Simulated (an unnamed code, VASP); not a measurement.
## Sb in VASP and in the unnamed code

Contents of INCAR:

```
  PREC = Accurate
  ENCUT = 520
  EDIFF = 1E-7
  ISMEAR = -1
  SIGMA = 0.02
  LREAL = False
  LASPH = True
  NELM = 80
  ALGO = Normal
  ISIF = 2
  LWAVE = False
  LCHARG = True
  LDIPOL = True
  IDIPOL = 3
  DIPOL = 0.5 0.5 0.327
  GGA = PE
  LELF = True
  LVHAR = True
  LVACPOTAV = True
  NBANDS = 18
```

KPOINTS

```
Automatic mesh
0
Gamma
  6 6 1
```

The input POSCAR:

```
Sb
1.0
    5.2576507227      0.0000000000      0.0000000000
    0.0000000000      4.3460783334      0.0000000000
    0.0000000000      0.0000000000     29.0216962420
Sb
4
Direct
    0.0658307549      0.0000000000      0.3748890330
    0.4341692451      0.5000000000      0.3748890330
    0.5658307549      0.5000000000      0.2797935825
    0.9341692451      0.0000000000      0.2797935825
```

Input for the unnamed code:

```yaml
crystal:
  lattice:
    - [5.2576507227, 0.0, 0.0]
    - [0.0, 4.3460783334, 0.0]
    - [0.0, 0.0, 29.021696242]
  atoms:
    - { symbol: Sb, position: [0.0658307549, 0.0, 0.374889033] }
    - { symbol: Sb, position: [0.4341692451, 0.5, 0.374889033] }
    - { symbol: Sb, position: [0.5658307549, 0.5, 0.2797935825] }
    - { symbol: Sb, position: [0.9341692451, 0.0, 0.2797935825] }
  periodic: [true, true, false]
kpoints:
  mp_grid: { grid: [6, 6, 1] }
  band_path:
    path:
      - [0.0, 0.0, 0.0]
      - [0.5, 0.0, 0.0]
      - [0.5, 0.5, 0.0]
      - [0.0, 0.5, 0.0]
      - [0.4, 0.0, 0.0]
      - [0.365885, 0.0, 0.0]
      - [0.36849, 0.0, 0.0]
    npoints: 1
hamiltonian:
  xc: pbe
scf:
  occupations: { method: fermi_dirac, width: 0.02 }
  n_extra_bands: 5
output:
  forces: true
  stress: true
  eigenvalues: true
```

Change from the starting cell: hydrostatic strain +2.5%.

Alike in both runs: task single point; functional PBE; k mesh 6 × 6 × 1; occupations fermi-dirac, width 0.02 eV; no spin polarisation.

|  | VASP | unnamed code |
| --- | --- | --- |
| version | VASP 6.6.1 | unnamed code |
| potentials or method | VASP PAW PBE potentials, release 64 (Sb) | plane waves, PAW |
| plane-wave cutoff (eV) | 520 | 420 |
| valence electrons in the cell | 20 | 60 |

|  | VASP | unnamed code | unnamed code less VASP |
| --- | --- | --- | --- |
| rms of the force components (eV/Å) | 0.159 | 0.131 | -0.0276 |

Atom by atom the forces differ by 0.028 eV/Å (rms over components). With one functional, cell and mesh, what is left measures potentials, basis and numerics. VASP's potentials hold 20 valence electrons a cell and the unnamed code's 60, so a difference there can come from the potentials and not from the codes.

Spin-orbit coupling is off throughout.

Run times:

|  | VASP | unnamed code |
| --- | --- | --- |
| wall time | not given | 9.4 s |
| run on | 1 core | 4 threads |
| processor | Intel Xeon 6975P-C (Granite Rapids) | Arm Neoverse V1 |
| launch command | `mpirun -np 1 vasp_std > vasp.out` | `dft run input.yaml --threads 4 --pin off --max-ram 5529MiB --backend cpu --events-out ev --progress --plain --runs-dir out` |

Each run was timed once on a shared host, so it is rough. A time includes anything else that the run computed. The unnamed code was a development build.
